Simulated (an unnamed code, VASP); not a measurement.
**Two plane-wave programs on SnO2**

INCAR

```
SYSTEM = SnO2
PREC = Accurate ; ENCUT = 520
EDIFF = 1E-6 ; ISMEAR = 0
SIGMA = 0.15 ; LREAL = .FALSE.
LASPH = .TRUE. ; NELM = 80
ALGO = Normal ; ISIF = 2
LWAVE = .FALSE. ; LCHARG = .FALSE.
GGA = PE ; NBANDS = 20
```

Contents of KPOINTS:

```
regular mesh
0
G
  16 16 16
  0 0 0
```

Contents of POSCAR:

```
SnO2
1.0
    0.0000000000      2.5716524213      2.5716524213
    2.5716524213      0.0000000000      2.5716524213
    2.5716524213      2.5716524213      0.0000000000
Sn O
1 2
Direct
    0.0000000000      0.0000000000      0.0000000000
    0.2331620829      0.2331620829      0.2331620829
    0.7331620829      0.7331620829      0.7331620829
```

Input for the unnamed code:

```yaml
crystal:
  lattice:
    - [0.0, 2.5716524213, 2.5716524213]
    - [2.5716524213, 0.0, 2.5716524213]
    - [2.5716524213, 2.5716524213, 0.0]
  atoms:
    - { symbol: Sn, position: [0.0, 0.0, 0.0] }
    - { symbol: O, position: [0.2331620829, 0.2331620829, 0.2331620829] }
    - { symbol: O, position: [0.7331620829, 0.7331620829, 0.7331620829] }
basis:
  ecutwfc: 420
kpoints:
  mp_grid: { grid: [16, 16, 16] }
hamiltonian:
  xc: pbe
scf:
  occupations: { method: gaussian, width: 0.15 }
output:
  forces: true
  stress: true
  eigenvalues: true
  write_density: true
  write_potential: true
  elf: true
  volumetric_format: npy
```

Change from the starting cell: all O atoms moved +0.150 Å, as atom 2 towards its neighbour atom 1 (Sn) at 2.227 Å.

Alike in both runs: task single point; functional PBE; k mesh 16 × 16 × 16; occupations gaussian, width 0.15 eV; no spin polarisation.

|  | VASP | unnamed code |
| --- | --- | --- |
| version | VASP 6.6.1 | unnamed code |
| potentials or method | VASP PAW PBE potentials, release 64 (Sn_d, O) | scalar-relativistic, plane waves, PAW |
| plane-wave cutoff (eV) | 520 | 420 |
| valence electrons in the cell | 26 | 26 |

The unnamed code gave:

```
gap on the k mesh at the Fermi level (eV)                     : none
pressure (GPa)                                                : 2.0
traceless stress, the component that is largest in VASP (GPa) : 1.50
rms of the force components (eV/Å)                            : 0.545
```

What did VASP give for the same quantities?

gap on the k mesh at the Fermi level (eV): none; pressure (GPa): 2.5; traceless stress, the component that is largest in VASP (GPa): 1.53; rms of the force components (eV/Å): 0.570.

Atom by atom the forces differ by 0.025 eV/Å (rms over components). A gap of «none» marks a metal or a gap that the smearing closes. With one functional, cell and mesh, what is left measures potentials, basis and numerics.

Time and hardware:

- unnamed code: 25 s of wall time on 1 thread of an Intel Xeon Platinum 8259CL (Skylake/Cascade Lake), started by `dft run input.yaml --threads 1 --pin off --max-ram 2560MiB --backend cpu --events-out ev --progress --plain --runs-dir out`.

Each time is that of a single run on a host shared with other jobs, which can slow it. A time includes anything else that the run computed. The unnamed code was a development build. These times show the scale of the cost.
